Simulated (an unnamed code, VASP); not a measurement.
# Two plane-wave programs on Be

```
Be
1.0
     2.82755    0.00000    0.00000
    -1.41377    2.44873    0.00000
     0.00000    0.00000    4.66546
Be
4
Direct
  0.33333 0.66667 0.43750
  0.66667 0.33333 0.93750
  0.66667 0.33333 0.56250
  0.33333 0.66667 0.06250
```

Alike in both runs: task relaxation of cell and atoms; functional PBEsol; k mesh 9 × 9 × 4; occupations gaussian, width 0.1 eV; no spin polarisation.

|  | VASP | unnamed code |
| --- | --- | --- |
| version | VASP 6.6.1 | unnamed code |
| potentials or method | VASP PAW PBE potentials, release 64 (Be), cutoff 600 eV | scalar-relativistic, plane waves, PAW |
| valence electrons in the cell | 8 | 8 |

|  | VASP | unnamed code | unnamed code less VASP |
| --- | --- | --- | --- |
| gap on the k mesh at the Fermi level, each at its own relaxed structure (eV) | none | none | - |
| relaxed volume (Å³/atom) | 11.68 | 11.65 | -0.031 |
| relaxed length of the cell vector where the two differ most in proportion (Å) | 3.972 | 3.966 | -0.0054 |

VASP's potentials were made for PBE, not for PBEsol. A gap of «none» marks a metal or a gap that the smearing closes.

Noted on VASP's run: the volume moved by over 15 %.
